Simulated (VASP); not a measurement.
# TiO2 in VASP: a series of runs, part 2 of 2

VASP 6.6.1. Earlier steps stand in the parts before.

## (4) Single point, PBE+D3(BJ)

This run uses another cell than the first one.

File INCAR:

```
SYSTEM = TiO2
PREC = Accurate
ENCUT = 520
EDIFF = 1E-6
ISMEAR = 0
SIGMA = 0.02
LREAL = .FALSE.
LASPH = .TRUE.
NELM = 120
ALGO = Normal
ISIF = 2
LWAVE = .FALSE.
LCHARG = .FALSE.
LDIPOL = .TRUE.
IDIPOL = 3
DIPOL = 0.5 0.5 0.500
GGA = PE
IVDW = 12
NBANDS = 19
GGA_COMPAT = .FALSE.
NELMDL = -8
```

File KPOINTS:

```
regular mesh
0
G
  12 12 1
  0 0 0
```

File POSCAR:

```
TiO2
1.0
    2.8120000000      0.0000000000      0.0000000000
   -1.4060000000      2.4352634354      0.0000000000
    0.0000000000      0.0000000000     32.0000000000
Ti O
1 2
Direct
    0.0000000000      0.0000000000      0.5000000000
    0.3333333333      0.6666666667      0.5352187500
    0.3333333333      0.6666666667      0.4647812500
```

Command:

```
$ cat potpaw_PBE.64/Ti_sv/POTCAR potpaw_PBE.64/O/POTCAR > POTCAR
$ mpirun -np 1 vasp_std > vasp.out
```

Wall time 4.2 min (1 thread of Intel Xeon 8481C, shared host); peak memory 0.41 GiB.

Results (log left out):

| Item | Value |
| --- | --- |
| Free energy | -25.5071 eV |
| Largest force | 0.361 eV/Å |
| Band gap on the k mesh | 1.33 eV (least direct gap 1.49 eV) |
| Dispersion energy per atom | -0.150 eV |

Forces in eV/Å, atoms in the order of the input:
```
Ti   0.000  0.000  0.000
O    0.000  0.000  0.361
O    0.000  0.000 -0.361
```

Levels at points of the mesh, in eV from the valence-band top:
| k point | band 9 | band 10 | band 11 | band 12 | band 13 | band 14 | band 15 | band 16 |
| --- | --- | --- | --- | --- | --- | --- | --- | --- |
| (0.00, 0.00, 0.00) | -2.83 | -1.47 | -1.47 | -0.30 | 3.33 | 4.53 | 4.53 | 4.59 |
| (0.50, 0.00, 0.00) | -3.09 | -2.83 | -1.40 | -0.22 | 1.84 | 4.32 | 4.32 | 5.44 |

## (5) Single point, PBE+D3(BJ)

This run uses another cell than the first one.

File INCAR:

```
SYSTEM = TiO2
PREC     = Accurate       ! precision mode
ENCUT    = 520            ! plane-wave cutoff, eV
EDIFF    = 1E-6           ! SCF threshold, eV
ISMEAR   = 0              ! smearing method
SIGMA    = 0.02           ! smearing width, eV
LREAL    = .False.        ! projectors in reciprocal space
LASPH    = .True.         ! aspherical terms in the spheres
NELM     = 120            ! most SCF steps
ALGO     = Normal         ! electronic algorithm
ISIF     = 2              ! what is computed and relaxed
LWAVE    = .False.        ! write WAVECAR
LCHARG   = .False.        ! write CHGCAR
LDIPOL   = .True.       
IDIPOL   = 3            
DIPOL    = 0.5 0.5 0.500
GGA      = PE             ! functional
IVDW     = 12             ! dispersion correction
NBANDS   = 19             ! bands
GGA_COMPAT= .False.      
NELMDL   = -8
```

File KPOINTS:

```
Automatic mesh
0
Gamma
  12 12 1
  0 0 0
```

File POSCAR:

```
TiO2
1.0
    2.7550000000      0.0000000000      0.0000000000
   -1.3775000000      2.3858999874      0.0000000000
    0.0000000000      0.0000000000     32.0000000000
Ti O
1 2
Direct
    0.0000000000      0.0000000000      0.5000000000
    0.3333333333      0.6666666667      0.5370625000
    0.3333333333      0.6666666667      0.4629375000
```

Command:

```
$ cat potpaw_PBE.64/Ti_sv/POTCAR potpaw_PBE.64/O/POTCAR > POTCAR
$ mpirun -np 1 vasp_std > vasp.out
```

Run time: 1.9 min. Hardware: 1 thread of Intel Xeon 8481C, shared host; peak memory 0.33 GiB.

Results (log left out):

```yaml
Free_energy: -25.3163 eV
Largest_force: 1.076 eV/Å
Band_gap_on_the_k_mesh: 1.51 eV (least direct gap 1.64 eV)
Dispersion_energy_per_atom: -0.156 eV
```

Forces on the atoms (eV/Å):
```
Ti   0.000  0.000  0.000
O    0.000  0.000 -1.076
O    0.000  0.000  1.076
```

Levels at points of the mesh, in eV from the valence-band top:
```csv
k point,band 8,band 9,band 10,band 11,band 12,band 13,band 14,band 15,band 16,band 17
"(0.00, 0.00, 0.00)",-2.18,-2.18,-0.96,-0.96,-0.38,3.26,4.54,4.54,4.93,4.93
"(0.50, 0.00, 0.00)",-3.30,-2.80,-2.39,-0.85,-0.32,1.93,4.76,4.91,5.79,6.44
```

## (6) Single point, PBE+D3(BJ)

This run uses another cell than the first one.

File INCAR:

```
PREC = Accurate
ENCUT = 520
EDIFF = 1E-6
ISMEAR = 0
SIGMA = 0.02
LREAL = F
LASPH = T
NELM = 120
ALGO = Normal
ISIF = 2
LWAVE = F
LCHARG = F
LDIPOL = T
IDIPOL = 3
DIPOL = 0.5 0.5 0.500
GGA = PE
IVDW = 12
NBANDS = 19
GGA_COMPAT = F
NELMDL = -8
```

File KPOINTS:

```
Automatic mesh
0
Gamma
  12 12 1
```

File POSCAR:

```
TiO2
1.0
    2.7550000000      0.0000000000      0.0000000000
   -1.3775000000      2.3858999874      0.0000000000
    0.0000000000      0.0000000000     32.0000000000
Ti O
1 2
Direct
    0.0000000000      0.0000000000      0.5000000000
    0.3333333333      0.6666666667      0.5343125000
    0.3333333333      0.6666666667      0.4656875000
```

Potentials or basis: VASP PAW PBE potentials, release 64 (Ti_sv, O).

Command:

```
$ cat potpaw_PBE.64/Ti_sv/POTCAR potpaw_PBE.64/O/POTCAR > POTCAR
$ mpirun -np 1 vasp_std > vasp.out
```

OUTCAR:

```text
PREC = Accurate
   ENCUT = 520
   EDIFF = 1E-6
   ISMEAR = 0
   LREAL = F
   LASPH = T
   NELM = 120
   ISIF = 2
   GGA = PE
   IVDW = 12
   NELMDL = -8
 IVDW          = 12

 ion  position               nearest neighbor table
   1  0.000  0.000  0.500-   2 1.93   3 1.93   2 1.93   3 1.93   2 1.93   3 1.93
   2  0.333  0.667  0.534-   1 1.93   1 1.93   1 1.93
   3  0.333  0.667  0.466-   1 1.93   1 1.93   1 1.93

  LATTYP: Found a hexagonal cell.
 ALAT       =     2.7550000000
 C/A-ratio  =    11.6152450091

  Lattice vectors:

 A1 = (   2.7550000000,   0.0000000000,   0.0000000000)
 A2 = (  -1.3775000000,   2.3858999874,   0.0000000000)
 A3 = (   0.0000000000,   0.0000000000,  32.0000000000)

Analysis of symmetry for initial positions (statically):
=====================================================================
 Subroutine PRICEL returns:
 Original cell was already a primitive cell.

 Routine SETGRP: Setting up the symmetry group for a
 hexagonal supercell.

 Subroutine GETGRP returns: Found 12 space group operations
 (whereof 12 operations were pure point group operations)
[... 167 lines left out ...]
 cond. band min:      -5.3582623538   @ k =   0.2500   0.2500   0.0000
 fundamental gap:      1.3524082250
 Fermi energy:        -6.5802715253

 k-point     1 :       0.0000    0.0000    0.0000
  band No.  band energies     occupation
      1     -63.1005      2.00000
      2     -39.3713      2.00000
      3     -38.9585      2.00000
      4     -38.9585      2.00000
      5     -25.0772      2.00000
      6     -22.8896      2.00000
[... 395 lines left out ...]
      6     -23.2108      2.00000
[... 11 lines left out ...]
     18       7.4585      0.00000
     19       8.7244      0.00000

------------------------ aborting loop because EDIFF is reached ----------------------------------------

 vacuum level on the upper side and lower side of the slab       (xc-potential included)        -0.008        -0.008

 Edisp (eV)   -0.47239

 E8    (eV) :    -0.1982

  FORCE on cell =-STRESS in cart. coord.  units (eV):
  Direction    XX          YY          ZZ          XY          YZ          ZX
  --------------------------------------------------------------------------------------
  -------------------------------------------------------------------------------------
  Total       5.95467     5.95467     3.76910     0.00000     0.00000     0.00000
  in kB      45.35699    45.35699    28.70939     0.00000     0.00000     0.00000
  external pressure =       39.81 kB  Pullay stress =        0.00 kB

 VOLUME and BASIS-vectors are now :
 -----------------------------------------------------------------------------
  energy-cutoff  :      520.00
  volume of cell :      210.34
      direct lattice vectors                 reciprocal lattice vectors
     2.755000000  0.000000000  0.000000000     0.362976407  0.209564526  0.000000000
    -1.377500000  2.385899987  0.000000000     0.000000000  0.419129052  0.000000000
     0.000000000  0.000000000 32.000000000     0.000000000  0.000000000  0.031250000

 POSITION                                       TOTAL-FORCE (eV/Angst)
 -----------------------------------------------------------------------------------
      0.00000      0.00000     16.00000        -0.000000      0.000000      0.000000
     -0.00000      1.59060     17.09800        -0.000000     -0.000000      1.740899
     -0.00000      1.59060     14.90200         0.000000     -0.000000     -1.740899
 -----------------------------------------------------------------------------------
    total drift:                                0.000003     -0.000002     -0.000000

  FREE ENERGIE OF THE ION-ELECTRON SYSTEM (eV)
  ---------------------------------------------------
  free  energy   TOTEN  =       -25.2706223599 eV

  energy  without entropy=      -25.2706223599  energy(sigma->0) =      -25.27062236

 vacuum level on the upper side and lower side of the slab         1.891         1.891
```

Wall time 90 s (1 thread of Intel Xeon 8481C, shared host); peak memory 0.32 GiB.

What came out:

```yaml
Free_energy: -25.2706 eV
Largest_force: 1.741 eV/Å
Band_gap_on_the_k_mesh: 1.35 eV (least direct gap 1.53 eV)
Dispersion_energy_per_atom: -0.157 eV
```

Forces in eV/Å, atoms in the order of the input:
```
Ti   0.000  0.000  0.000
O    0.000  0.000  1.741
O    0.000  0.000 -1.741
```

Levels at points of the mesh, in eV from the valence-band top:
| k point | band 8 | band 9 | band 10 | band 11 | band 12 | band 13 | band 14 | band 15 | band 16 | band 17 |
| --- | --- | --- | --- | --- | --- | --- | --- | --- | --- | --- |
| (0.00, 0.00, 0.00) | -3.10 | -3.10 | -1.62 | -1.62 | -0.37 | 3.54 | 4.89 | 4.89 | 4.90 | 4.90 |
| (0.50, 0.00, 0.00) | -3.64 | -3.29 | -3.08 | -1.49 | -0.24 | 1.93 | 4.64 | 4.64 | 5.89 | 6.69 |

## (7) The runs side by side

```tsv
cell	gap on the mesh (eV)	largest force (eV/Å)
a = 2.698, b = 2.698, c = 32.000 Å, angles 90.0, 90.0, 120.0°, 3 atoms, atomic positions A	1.52	1.15
a = 2.755, b = 2.755, c = 32.000 Å, angles 90.0, 90.0, 120.0°, 3 atoms, atomic positions A	1.43	0.71
a = 2.812, b = 2.812, c = 32.000 Å, angles 90.0, 90.0, 120.0°, 3 atoms, atomic positions A	1.33	0.36
a = 2.755, b = 2.755, c = 32.000 Å, angles 90.0, 90.0, 120.0°, 3 atoms, atomic positions B	1.51	1.08
a = 2.755, b = 2.755, c = 32.000 Å, angles 90.0, 90.0, 120.0°, 3 atoms, atomic positions C	1.35	1.74
```

Alike in all rows: task single point; level PBE+D3(BJ); potentials or basis VASP PAW PBE potentials, release 64 (Ti_sv, O); no spin polarisation; k mesh 12 × 12 × 1; cutoff (eV) 520; smearing gaussian 0.02 eV.

Total energies depend on the potentials used, so only differences within one code and one set of settings carry meaning.
